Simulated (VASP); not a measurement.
Wanted: the native input for a VASP 6.6.1 run.

```yaml
Task: single point
Functional: PBE
Potentials_or_basis: VASP PAW PBE potentials, release 64 (Y_sv, N)
Cutoff: 600 eV
k_mesh: 10 × 10 × 10
Occupations: gaussian, width 0.01 eV
Spin: no spin polarisation
Dipole_correction: no
Further_INCAR_settings: ALGO = Normal; EDIFF = 1e-06; NBANDS = 15
```

The structure of YN lies in POSCAR:

```
YN
1.0
    0.0000000000      2.4284844017      2.4284844017
    2.4284844017      0.0000000000      2.4284844017
    2.4284844017      2.4284844017      0.0000000000
Y N
1 1
Direct
    0.0000000000      0.0000000000      0.0000000000
    0.5000000000      0.5000000000      0.5000000000
```

The input as run:

INCAR

```
PREC = Accurate
ENCUT = 600
EDIFF = 1E-6
ISMEAR = 0
SIGMA = 0.01
LREAL = F
LASPH = T
NELM = 120
ALGO = Normal
ISIF = 2
LWAVE = F
LCHARG = T
GGA = PE
LELF = T
LVHAR = T
NBANDS = 15
GGA_COMPAT = F
```

KPOINTS

```
Automatic mesh
0
Gamma
  10 10 10
```

Potentials or basis: VASP PAW PBE potentials, release 64 (Y_sv, N).

The run is started by

```sh
$ cat potpaw_PBE.64/Y_sv/POTCAR potpaw_PBE.64/N/POTCAR > POTCAR
$ mpirun -np 1 vasp_std > vasp.out
```

It gave:

The pressure is 4.9 GPa and the band gap on the k mesh is 0.15 eV (least direct gap 0.53 eV).

Caveat: the cell stands under pressure; semilocal functionals underestimate gaps, and a narrow one can read as zero.

It took 17 s on 1 thread of Intel Xeon 8259CL, on a shared host, peak memory 0.19 GiB.
